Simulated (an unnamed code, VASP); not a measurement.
KI in VASP and in the unnamed code

```
K I
1.0
     4.71174    0.00000    0.00000
    -2.35587    4.08048    0.00000
     0.00000    0.00000    7.75229
K I
2 2
Cartesian
  0.0000 2.7203 0.0000
  2.3559 1.3602 3.8761
  0.0000 2.7203 2.8926
  2.3559 1.3602 6.7688
```

Alike in both runs: task relaxation of cell and atoms; functional PBE; k mesh 6 × 6 × 2; occupations gaussian, width 0.1 eV; no spin polarisation.

```csv
,VASP,unnamed code
version,VASP 6.6.1,unnamed code
potentials or method,"VASP PAW PBE potentials, release 64 (K_sv, I), cutoff 600 eV","scalar-relativistic, plane waves, PAW"
valence electrons in the cell,32,52
```

|  | VASP | unnamed code | unnamed code less VASP |
| --- | --- | --- | --- |
| gap on the k mesh at the Fermi level, each at its own relaxed structure (eV) | 3.91 | 3.89 | -0.019 |
| relaxed volume (Å³/atom) | 63.54 | 63.43 | -0.105 |
| relaxed length of the cell vector where the two differ most in proportion (Å) | 9.250 | 9.025 | -0.2247 |

VASP's potentials hold 32 valence electrons a cell and the unnamed code's 52, so a difference there can come from the potentials and not from the codes.

Spin-orbit coupling is off throughout. Noted on VASP's run: the volume moved by over 15 %.

How long it took:

|  | VASP | unnamed code |
| --- | --- | --- |
| wall time | not given | 34 s |
| run on | 1 core | 1 thread |
| processor | virtual AMD Turin | Intel Xeon 6975P-C (Granite Rapids) |
| launch command | `mpirun -np 1 vasp_std > vasp.out` | `dft run input.yaml --threads 1 --pin off --max-ram 2048MiB --backend cpu --events-out ev --progress --plain --runs-dir out` |

Each time is that of a single run on a shared host, so it is rough. The unnamed code's time covers its whole relaxation, of 9 steps. The unnamed code was a development build. These times show the scale of the cost.
